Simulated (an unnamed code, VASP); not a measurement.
**P in VASP and in the unnamed code**

```
P
1.0
     2.37492    0.00000    0.00000
     0.00000    2.37492    0.00000
     0.00000    0.00000    2.37492
P
1
Cartesian
  0.0000 0.0000 0.0000
```

Alike in both runs: task single point; functional LDA; k mesh 15 × 15 × 15; occupations fermi-dirac, width 0.1 eV; no spin polarisation.

|  | VASP | unnamed code |
| --- | --- | --- |
| version | VASP 6.6.1 | unnamed code |
| potentials or method | VASP PAW LDA potentials, release 64 (P) | plane waves (420 eV) with PAW, scalar-relativistic |
| plane-wave cutoff (eV) | 500 | 420 |
| valence electrons in the cell | 5 | 5 |

The unnamed code gave:

| Item | Value |
| --- | --- |
| pressure (GPa) | 7.0 |

Problem. Which values does VASP return?

Solution. Pressure (GPa): 6.8.

The unnamed code warns that its potentials were made for another functional, while VASP's fit it. LDA's correlation is that of Perdew and Zunger in VASP and of Perdew and Wang (1992) in the unnamed code.

Time and hardware:

|  | VASP | unnamed code |
| --- | --- | --- |
| wall time | not given | 0.42 s |
| run on | 1 core | 2 threads |
| processor | Intel Xeon 8259CL | Arm Neoverse V2 |
| launch command | `mpirun -np 1 vasp_std > vasp.out` | `dft run input.yaml --threads 2 --pin off --max-ram 5120MiB --backend cpu --events-out ev --progress --plain --runs-dir out` |

Each time is that of a single run on a host shared with other jobs, which can slow it. A time includes anything else that the run computed. The unnamed code was a development build. These times show the scale of the cost.
